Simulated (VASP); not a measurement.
# Cr (Im-3m) in VASP: single point with PBE

Aim: the single point of Cr with PBE.

Program: VASP 6.6.1. These are calculated values, not measurements. Logs are shortened: lines on timing, memory, paths and dates and some standing lists are left out, and cuts for length are marked.

## 1. The cell of the first run

It takes space group Im-3m (No. 229, cubic). The conventional cell has a = 2.850 Å, b = 2.850 Å, c = 2.850 Å, α = 90.00°, β = 90.00°, γ = 90.00°. Cr (site symmetry m-3m) has 14 Cr at 2.47 to 2.85 Å within 3.3 Å.

## 2. Single point, PBE

Contents of INCAR:

```
PREC = Accurate ; ENCUT = 500
EDIFF = 1E-6 ; ISMEAR = 0
SIGMA = 0.1 ; LREAL = False
LASPH = True ; NELM = 120
ALGO = Normal ; ISIF = 2
LWAVE = False ; LCHARG = True
GGA = PE ; LELF = True
LVHAR = True ; NBANDS = 12
GGA_COMPAT = False
```

Contents of KPOINTS:

```
regular mesh
0
Gamma
  10 10 10
```

Contents of POSCAR:

```
Cr
1.0
   -1.4248462205      1.4248462205      1.4248462205
    1.4248462205     -1.4248462205      1.4248462205
    1.4248462205      1.4248462205     -1.4248462205
Cr
1
Direct
    0.0000000000      0.0000000000      0.0000000000
```

Potentials or basis: VASP PAW PBE potentials, release 64 (Cr_pv).

Command:

```sh
$ cat potpaw_PBE.64/Cr_pv/POTCAR > POTCAR
$ mpirun -np 1 vasp_std > vasp.out
```

OUTCAR:

```text
PREC = Accurate
   ENCUT = 500
   EDIFF = 1E-6
   ISMEAR = 0
   LREAL = False
   LASPH = True
   NELM = 120
   ISIF = 2
   GGA = PE

 ion  position               nearest neighbor table
   1  0.000  0.000  0.000-

  LATTYP: Found a body centered cubic cell.
 ALAT       =     2.8496924410

  Lattice vectors:

 A1 = (  -1.4248462205,   1.4248462205,   1.4248462205)
 A2 = (   1.4248462205,  -1.4248462205,   1.4248462205)
 A3 = (   1.4248462205,   1.4248462205,  -1.4248462205)

Analysis of symmetry for initial positions (statically):
=====================================================================
 Subroutine PRICEL returns:
 Original cell was already a primitive cell.

 Routine SETGRP: Setting up the symmetry group for a
 body centered cubic supercell.

 Subroutine GETGRP returns: Found 48 space group operations
 (whereof 48 operations were pure point group operations)
 out of a pool of 48 trial point group operations.

The static configuration has the point symmetry O_h .

Analysis of symmetry for dynamics (positions and initial velocities):
=====================================================================
 Subroutine PRICEL returns:
 Original cell was already a primitive cell.

 Routine SETGRP: Setting up the symmetry group for a
 body centered cubic supercell.

 Subroutine GETGRP returns: Found 48 space group operations
 (whereof 48 operations were pure point group operations)
 out of a pool of 48 trial point group operations.

The dynamic configuration has the point symmetry O_h .

 Subroutine INISYM returns: Found 48 space group operations
 (whereof 48 operations are pure point group operations),
 and found     1 'primitive' translations

----------------------------------------------------------------------------------------

                                     Primitive cell

  volume of cell :      11.5708

  direct lattice vectors                    reciprocal lattice vectors
    -1.424846221  1.424846221  1.424846221     0.000000000  0.350915062  0.350915062
     1.424846221 -1.424846221  1.424846221     0.350915062  0.000000000  0.350915062
     1.424846221  1.424846221 -1.424846221     0.350915062  0.350915062  0.000000000

  length of vectors
     2.467906047  2.467906047  2.467906047     0.496268840  0.496268840  0.496268840

  position of ions in fractional coordinates (direct lattice)
[... 83 lines left out ...]
   ISIF   =      2    stress and relaxation
   ISYM   =      2    0-nonsym 1-usesym 2-fastsym
   POTIM  = 0.5000    time-step for ionic-motion
   TEBEG  =    0.0;   TEEND  =   0.0 temperature during run
   PSTRESS=    0.0 pullay stress
   NELECT =      12.0000    total number of electrons
   NUPDOWN=      -1.0000    fix difference up-down
   EMIN   =  10.00;   EMAX   =-10.00  energy-range for DOS
   EFERMI =   0.00;   METHOD = LEGACY
   ISMEAR =     0;   SIGMA  =   0.10  broadening in eV -4-tet -1-fermi 0-gaus
   EFERMI_NEDOS =   21; number of points for ismear=-14 and -15
   IALGO  =     38    algorithm
   IMIX   =      4    mixing-type and parameters
     AMIX     =   0.40;   BMIX     =  1.00
     AMIX_MAG =   1.60;   BMIX_MAG =  1.00
  volume/ion in A,a.u.               =      11.57        78.08
  Fermi-wavevector in a.u.,A,eV,Ry     =   1.657094  3.131454 37.361080  2.745962
  Thomas-Fermi vector in A             =   2.744906
   LORBIT       =      0    0 simple, 1 ext, 2 COOP (PROOUT), +10 PAW based schemes
   GGA     = PE    functional components
   LHFCALC =     F    Hartree Fock is set to
   AEXX    =    0.0000 exact exchange contribution
   IVDW    =     0    specifies the selected vdW correction
   LEPSILON=     F    determine dielectric tensor
   LRPA    =     F    only Hartree local field effects (RPA)
 non-spin polarized calculation
 Gauss-broadening in eV      SIGMA  =   0.10
  energy-cutoff  :      500.00
  volume of cell :       11.57
 maximum number of plane-waves:       321
 NGX is ok and might be reduce to    18

 number of electron      11.9999993 magnetization

 Free energy of the ion-electron system (eV)
  ---------------------------------------------------
  ext. energy  EPLUGINS =         0.00000000
  ---------------------------------------------------
  free energy    TOTEN  =        -9.50872570 eV

  energy without entropy =       -9.50398647  energy(sigma->0) =       -9.50635608

 E-fermi :  10.9803     XC(G=0): -13.6672

 val. band max:       10.9239530785   @ k =   0.1000   0.1000   0.0000
 cond. band min:      10.9889176934   @ k =   0.4000   0.0000   0.0000
 fundamental gap:      0.0649646149
 Fermi energy:        10.9803186140

 k-point     1 :       0.0000    0.0000    0.0000
  band No.  band energies     occupation
      1     -31.8079      2.00000
      2     -31.8079      2.00000
      3     -31.8079      2.00000
      4       3.0965      2.00000
      5      10.0192      2.00000
      6      10.0192      2.00000
      7      10.0192      2.00000
      8      12.0663      0.00000
      9      12.0663      0.00000
     10      18.0171      0.00000
     11      33.2390      0.00000
     12      33.2390      0.00000
[... 331 lines left out ...]
 k-point    24 :      -0.3000    0.3000    0.1000
  band No.  band energies     occupation
      1     -32.3993      2.00000
      2     -32.0277      2.00000
      3     -31.8778      2.00000
      4       6.3323      2.00000
      5       9.2752      2.00000
      6       9.5650      2.00000
      7      11.3530      0.00000
      8      12.1832      0.00000
      9      12.7158      0.00000
     10      18.0161      0.00000
     11      26.1418      0.00000
     12      29.9298      0.00000

 [... further k-points ...]

------------------------ aborting loop because EDIFF is reached ----------------------------------------

  FORCE on cell =-STRESS in cart. coord.  units (eV):
  Direction    XX          YY          ZZ          XY          YZ          ZX
  --------------------------------------------------------------------------------------
  -------------------------------------------------------------------------------------
  Total       -0.0470209     -0.0470209     -0.0470209      0.0000000      0.0000000      0.0000000
  in kB       -6.5108438     -6.5108438     -6.5108438      0.0000000      0.0000000      0.0000000
  external PRESSURE =      -6.5108438 kB  Pullay stress =       0.0000000 kB

 VOLUME and BASIS-vectors are now :
 -----------------------------------------------------------------------------
  energy-cutoff  :      500.00
  volume of cell :       11.57
      direct lattice vectors                 reciprocal lattice vectors
    -1.424846221  1.424846221  1.424846221     0.000000000  0.350915062  0.350915062
     1.424846221 -1.424846221  1.424846221     0.350915062  0.000000000  0.350915062
     1.424846221  1.424846221 -1.424846221     0.350915062  0.350915062  0.000000000

 POSITION                                       TOTAL-FORCE (eV/Angst)
 -----------------------------------------------------------------------------------
      0.00000      0.00000      0.00000         0.000000     -0.000000      0.000000
 -----------------------------------------------------------------------------------
    total drift:                                0.000000      0.000000      0.000000

  FREE ENERGIE OF THE ION-ELECTRON SYSTEM (eV)
  ---------------------------------------------------
  free  energy   TOTEN  =        -9.5087256966 eV

  energy  without entropy=       -9.5039864719  energy(sigma->0) =       -9.50635608
```

Wall time 8.2 s (1 thread of Intel Xeon 8481C, shared host); peak memory 0.12 GiB.

Results:

| Item | Value |
| --- | --- |
| Free energy | -9.5087 eV |
| Pressure | -0.7 GPa |
| Band gap on the k mesh | zero (bands 6 and 7 overlap by 3.34 eV) |

Levels at points of the mesh, in eV from the Fermi level:
| k point | band 2 | band 3 | band 4 | band 5 | band 6 | band 7 | band 8 | band 9 | band 10 | band 11 |
| --- | --- | --- | --- | --- | --- | --- | --- | --- | --- | --- |
| (0.00, 0.00, 0.00) | -42.79 | -42.79 | -7.88 | -0.96 | -0.96 | -0.96 | 1.09 | 1.09 | 7.04 | 22.26 |
| (0.50, 0.00, 0.00) | -43.07 | -42.79 | -4.46 | -2.50 | 1.08 | 1.08 | 1.42 | 2.77 | 7.03 | 9.85 |
| (0.50, 0.50, 0.50) | -43.41 | -43.41 | -4.34 | -4.34 | 2.38 | 2.38 | 2.38 | 7.03 | 10.56 | 10.56 |

Caveat: an empty level that is flat over the whole mesh can mark a ghost state of the potentials, or a narrow d or f band; the run has no spin polarisation. Spin polarisation is off, so any magnetic state and its effect on volume and gap are missing.

The gap in the log of VASP goes by the Fermi energy; the results here count the filled bands.